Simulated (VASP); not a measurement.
# HfSn3 (Pm-3m) in VASP: single point with PBEsol

Aim: the single point of HfSn3 with PBEsol.

All numbers are computed with VASP 6.6.1; they aren't measurements. Logs are shortened: lines on timing, memory, paths and dates and some standing lists are left out, and cuts for length are marked.

## Step 1: The cell of the first run

It takes space group Pm-3m (No. 221, cubic). The conventional cell has a = 4.580 Å, b = 4.580 Å, c = 4.580 Å, α = 90.00°, β = 90.00°, γ = 90.00°. Within 4.3 Å of Hf (site symmetry m-3m) lie 12 Sn at 3.24 Å. Sn (site symmetry 4/mmm) has 4 Hf at 3.24 Å and 8 Sn at 3.24 Å within 4.3 Å.

## Step 2: Single point, PBEsol

File POSCAR:

```
HfSn3
1.0
    4.5796850000      0.0000000000      0.0000000000
    0.0000000000      4.5796850000      0.0000000000
    0.0000000000      0.0000000000      4.5796850000
Hf Sn
1 3
Direct
    0.0000000000      0.0000000000      0.0000000000
    0.0000000000      0.5000000000      0.5000000000
    0.5000000000      0.0000000000      0.5000000000
    0.5000000000      0.5000000000      0.0000000000
```

File INCAR.step1:

```
  ALGO = Normal
  EDIFF = 1E-6
  ENCUT = 400
  GGA = PS
  GGA_COMPAT = F
  ISIF = 2
  ISMEAR = -1
  LASPH = T
  LCHARG = T
  LMAXMIX = 4
  LORBIT = 11
  LREAL = F
  LWAVE = F
  NBANDS = 34
  NEDOS = 2001
  NELM = 120
  PREC = Accurate
  SIGMA = 0.1
```

File KPOINTS.step1:

```
k-points
0
Gamma
  7 7 7
```

File INCAR.step2:

```
  ALGO = Normal
  EDIFF = 1E-6
  ENCUT = 400
  GGA = PS
  GGA_COMPAT = F
  ICHARG = 11
  ISIF = 2
  ISMEAR = -5
  LASPH = T
  LCHARG = F
  LMAXMIX = 4
  LORBIT = 10
  LREAL = F
  LWAVE = F
  NEDOS = 2001
  NELM = 120
  PREC = Accurate
  SIGMA = 0.1
```

File KPOINTS.step2:

```
k-points
0
Gamma
  11 11 11
```

Potentials or basis: VASP PAW PBE potentials, release 64 (Hf_pv, Sn_d).

Launch:

```
> cat potpaw_PBE.64/Hf_pv/POTCAR potpaw_PBE.64/Sn_d/POTCAR > POTCAR
> cp INCAR.step1 INCAR
> cp KPOINTS.step1 KPOINTS
> mpirun -np 1 vasp_std > vasp.out
> cp INCAR.step2 INCAR
> cp KPOINTS.step2 KPOINTS
> mpirun -np 1 vasp_std > vasp.out
```

OUTCAR:

```text
EDIFF = 1E-6
   ENCUT = 400
   GGA = PS
   ICHARG = 11
   ISIF = 2
   ISMEAR = -5
   LASPH = T
   LORBIT = 10
   LREAL = F
   NELM = 120
   PREC = Accurate

 ion  position               nearest neighbor table
   1  0.000  0.000  0.000-   2 3.24   3 3.24   4 3.24   2 3.24   3 3.24   2 3.24   4 3.24   2 3.24
                             3 3.24   4 3.24   3 3.24   4 3.24
   2  0.000  0.500  0.500-   1 3.24   3 3.24   4 3.24   1 3.24   4 3.24   1 3.24   3 3.24   1 3.24
                             3 3.24   4 3.24   4 3.24   3 3.24
   3  0.500  0.000  0.500-   1 3.24   2 3.24   4 3.24   1 3.24   4 3.24   2 3.24   4 3.24   4 3.24
                             1 3.24   2 3.24   1 3.24   2 3.24
   4  0.500  0.500  0.000-   1 3.24   2 3.24   3 3.24   2 3.24   3 3.24   1 3.24   3 3.24   3 3.24
                             1 3.24   2 3.24   2 3.24   1 3.24

  LATTYP: Found a simple cubic cell.
 ALAT       =     4.5796850000

  Lattice vectors:

 A1 = (   4.5796850000,   0.0000000000,   0.0000000000)
 A2 = (   0.0000000000,   4.5796850000,   0.0000000000)
 A3 = (   0.0000000000,   0.0000000000,   4.5796850000)

Analysis of symmetry for initial positions (statically):
=====================================================================
 Subroutine PRICEL returns:
 Original cell was already a primitive cell.

 Routine SETGRP: Setting up the symmetry group for a
 simple cubic supercell.

 Subroutine GETGRP returns: Found 48 space group operations
 (whereof 48 operations were pure point group operations)
 out of a pool of 48 trial point group operations.

The static configuration has the point symmetry O_h .

Analysis of symmetry for dynamics (positions and initial velocities):
=====================================================================
 Subroutine PRICEL returns:
 Original cell was already a primitive cell.

 Routine SETGRP: Setting up the symmetry group for a
 simple cubic supercell.

 Subroutine GETGRP returns: Found 48 space group operations
 (whereof 48 operations were pure point group operations)
 out of a pool of 48 trial point group operations.

The dynamic configuration has the point symmetry O_h .

 Subroutine INISYM returns: Found 48 space group operations
 (whereof 48 operations are pure point group operations),
 and found     1 'primitive' translations

----------------------------------------------------------------------------------------

                                     Primitive cell

  volume of cell :      96.0521

  direct lattice vectors                    reciprocal lattice vectors
     4.579685000  0.000000000  0.000000000     0.218355629  0.000000000  0.000000000
     0.000000000  4.579685000  0.000000000     0.000000000  0.218355629  0.000000000
     0.000000000  0.000000000  4.579685000     0.000000000  0.000000000  0.218355629

  length of vectors
     4.579685000  4.579685000  4.579685000     0.218355629  0.218355629  0.218355629

  position of ions in fractional coordinates (direct lattice)
     0.000000000  0.000000000  0.000000000
     0.000000000  0.500000000  0.500000000
     0.500000000  0.000000000  0.500000000
     0.500000000  0.500000000  0.000000000

  ion indices of the primitive-cell ions
   primitive index   ion index
                 1           1
                 2           2
                 3           3
                 4           4

----------------------------------------------------------------------------------------

 KPOINTS: k-points

Automatic generation of k-mesh.
 Grid dimensions read from file:
 generate k-points for:   11   11   11

 Generating k-lattice:

  Cartesian coordinates                     Fractional coordinates (reciprocal lattice)
     0.019850512  0.000000000  0.000000000     0.090909091  0.000000000  0.000000000
     0.000000000  0.019850512  0.000000000     0.000000000  0.090909091  0.000000000
     0.000000000  0.000000000  0.019850512     0.000000000  0.000000000  0.090909091

  Length of vectors
     0.019850512  0.019850512  0.019850512

  Shift w.r.t. Gamma in fractional coordinates (k-lattice)
     0.000000000  0.000000000  0.000000000

 TETIRR: Found    651 inequivalent tetrahedra from     7986

 Subroutine IBZKPT returns following result:
 ===========================================

 Found     56 irreducible k-points:

 Following reciprocal coordinates:
            Coordinates               Weight
  0.000000  0.000000  0.000000      1.000000
  0.090909  0.000000  0.000000      6.000000
  0.181818  0.000000  0.000000      6.000000
  0.272727  0.000000  0.000000      6.000000
  0.363636  0.000000  0.000000      6.000000
  0.454545  0.000000  0.000000      6.000000
[... 16 lines left out ...]
  0.181818  0.090909  0.090909     24.000000
  0.272727  0.090909  0.090909     24.000000
 [... further k-points ...]
   k-points           NKPTS =     56   k-points in BZ     NKDIM =     56   number of bands    NBANDS=     31
   number of dos      NEDOS =   2001   number of ions     NIONS =      4
   total plane-waves  NPLWV =  27000
   dimension x,y,z NGX =    30 NGY =   30 NGZ =   30
   dimension x,y,z NGXF=    60 NGYF=   60 NGZF=   60
   ions per type =               1   3
   NGX,Y,Z   is equivalent  to a cutoff of  10.89, 10.89, 10.89 a.u.
   NGXF,Y,Z  is equivalent  to a cutoff of  21.78, 21.78, 21.78 a.u.
 SYSTEM =  unknown system
   PREC   = accura    normal or accurate (medium, high low for compatibility)
   ISTART =      0    job   : 0-new  1-cont  2-samecut
   ICHARG =     11    charge: 1-file 2-atom 10-const
   ISPIN  =      1    spin polarized calculation?
   LNONCOLLINEAR =      F non collinear calculations
   LSORBIT =      F    spin-orbit coupling
   LASPH  =      T    aspherical Exc in radial PAW
   ENCUT  =  400.0 eV  29.40 Ry    5.42 a.u.   7.47  7.47  7.47*2*pi/ulx,y,z
   NELM   =    120;   NELMIN=  2; NELMDL=  0     # of ELM steps
   EDIFF  = 0.1E-05   stopping-criterion for ELM
   LREAL  =      F    real-space projection
   EDIFFG = 0.1E-04   stopping-criterion for IOM
   NSW    =      0    number of steps for IOM
   IBRION =     -1    ionic relax: 0-MD 1-quasi-New 2-CG
   NFREE  =      0    steps in history (QN), initial steepest desc. (CG)
   ISIF   =      2    stress and relaxation
   ISYM   =      2    0-nonsym 1-usesym 2-fastsym
   POTIM  = 0.5000    time-step for ionic-motion
   TEBEG  =    0.0;   TEEND  =   0.0 temperature during run
   PSTRESS=    0.0 pullay stress
   NELECT =      52.0000    total number of electrons
   NUPDOWN=      -1.0000    fix difference up-down
   EMIN   =  10.00;   EMAX   =-10.00  energy-range for DOS
   EFERMI =   0.00;   METHOD = LEGACY
   ISMEAR =    -5;   SIGMA  =   0.10  broadening in eV -4-tet -1-fermi 0-gaus
   EFERMI_NEDOS =   21; number of points for ismear=-14 and -15
   IALGO  =     38    algorithm
   IMIX   =      4    mixing-type and parameters
     AMIX     =   0.40;   BMIX     =  1.00
     AMIX_MAG =   1.60;   BMIX_MAG =  1.00
  volume/ion in A,a.u.               =      24.01       162.05
  Fermi-wavevector in a.u.,A,eV,Ry     =   1.334260  2.521385 24.221754  1.780249
  Thomas-Fermi vector in A             =   2.463055
   LORBIT       =     10    0 simple, 1 ext, 2 COOP (PROOUT), +10 PAW based schemes
   GGA     = PS    functional components
   LHFCALC =     F    Hartree Fock is set to
   AEXX    =    0.0000 exact exchange contribution
   IVDW    =     0    specifies the selected vdW correction
   LEPSILON=     F    determine dielectric tensor
   LRPA    =     F    only Hartree local field effects (RPA)
 non-spin polarized calculation
 Fermi weights with tetrahedron method with Bloechl corrections
  energy-cutoff  :      400.00
  volume of cell :       96.05
 maximum number of plane-waves:      1775
 NGX is ok and might be reduce to    30

 number of electron      52.0000110 magnetization

 Free energy of the ion-electron system (eV)
  ---------------------------------------------------
  ext. energy  EPLUGINS =         0.00000000
  ---------------------------------------------------
  free energy    TOTEN  =       -23.28276692 eV

  energy without entropy =      -23.28276692  energy(sigma->0) =      -23.28276692

 E-fermi :   8.5315     XC(G=0): -11.0955

 val. band max:        8.5575125382   @ k =   0.4545   0.4545   0.0909
 cond. band min:       8.4265046336   @ k =   0.1818   0.0000   0.0000
 fundamental gap:     -0.1310079046
 Fermi energy:         8.5315407254

 k-point     1 :       0.0000    0.0000    0.0000
  band No.  band energies     occupation
      1     -23.3369      2.00000
      2     -23.3369      2.00000
      3     -23.3369      2.00000
      4     -13.1395      2.00000
      5     -13.1386      2.00000
      6     -13.1386      2.00000
[... 23 lines left out ...]
     30       9.9365      0.00000
     31      10.5720      0.00000

 k-point     2 :       0.0909    0.0000    0.0000
  band No.  band energies     occupation
      1     -23.3377      2.00000
      2     -23.3369      2.00000
      3     -23.3369      2.00000
      4     -13.1378      2.00000
      5     -13.1351      2.00000
      6     -13.1323      2.00000
[... 23 lines left out ...]
     30      10.0032      0.00000
     31      10.8492      0.00000

 k-point     3 :       0.1818    0.0000    0.0000
  band No.  band energies     occupation
      1     -23.3396      2.00000
      2     -23.3370      2.00000
      3     -23.3370      2.00000
      4     -13.1354      2.00000
      5     -13.1226      2.00000
      6     -13.1135      2.00000
[... 703 lines left out ...]
     30      10.1645      0.00000
     31      10.8133      0.00000

 k-point    24 :       0.2727    0.0909    0.0909
  band No.  band energies     occupation
      1     -23.3421      2.00000
      2     -23.3379      2.00000
      3     -23.3377      2.00000
      4     -13.1221      2.00000
      5     -13.1010      2.00000
      6     -13.0799      2.00000
[... 23 lines left out ...]
     30      10.3473      0.00000
     31      11.0219      0.00000

 [... further k-points ...]

------------------------ aborting loop because EDIFF is reached ----------------------------------------

  FORCE on cell =-STRESS in cart. coord.  units (eV):
  Direction    XX          YY          ZZ          XY          YZ          ZX
  --------------------------------------------------------------------------------------
  -------------------------------------------------------------------------------------
  Total       -1.3849850     -1.3849850     -1.3849850     -0.0000000      0.0000000     -0.0000000
  in kB      -23.1019602    -23.1019602    -23.1019602     -0.0000000      0.0000000     -0.0000000
  external PRESSURE =     -23.1019602 kB  Pullay stress =       0.0000000 kB

 VOLUME and BASIS-vectors are now :
 -----------------------------------------------------------------------------
  energy-cutoff  :      400.00
  volume of cell :       96.05
      direct lattice vectors                 reciprocal lattice vectors
     4.579685000  0.000000000  0.000000000     0.218355629  0.000000000  0.000000000
     0.000000000  4.579685000  0.000000000     0.000000000  0.218355629  0.000000000
     0.000000000  0.000000000  4.579685000     0.000000000  0.000000000  0.218355629

 POSITION                                       TOTAL-FORCE (eV/Angst)
 -----------------------------------------------------------------------------------
      0.00000      0.00000      0.00000         0.000000      0.000000      0.000000
      0.00000      2.28984      2.28984         0.000000      0.000000      0.000000
      2.28984      0.00000      2.28984         0.000000      0.000000      0.000000
      2.28984      2.28984      0.00000         0.000000      0.000000      0.000000
 -----------------------------------------------------------------------------------
    total drift:                                0.000000      0.000000     -0.000000

  FREE ENERGIE OF THE ION-ELECTRON SYSTEM (eV)
  ---------------------------------------------------
  free  energy   TOTEN  =       -23.2827669191 eV

  energy  without entropy=      -23.2827669191  energy(sigma->0) =      -23.28276692

 total charge

# of ion       s       p       d       tot
------------------------------------------
    1        0.333   6.198   1.455   7.987
    2        1.222   1.064  10.000  12.286
    3        1.222   1.064  10.000  12.286
    4        1.222   1.064  10.000  12.286
--------------------------------------------------
tot          4.000   9.390  31.454  44.844
```

Wall time 85 s (1 thread of Intel Xeon 8481C, shared host); peak memory 0.22 GiB.

What came out:

* Valence electrons inside the program's atomic spheres: Hf 7.99; Sn 12.29

Levels at points of the mesh, in eV from the Fermi level:
| k point | band 24 | band 25 | band 26 | band 27 | band 28 | band 29 |
| --- | --- | --- | --- | --- | --- | --- |
| (0.00, 0.00, 0.00) | -3.50 | 0.03 | 0.42 | 0.42 | 0.42 | 1.40 |

Caveat: the PAW data sets were made with another functional, which shifts forces and pressure a little; spin-orbit coupling is left out, which moves the levels of the heavy elements.
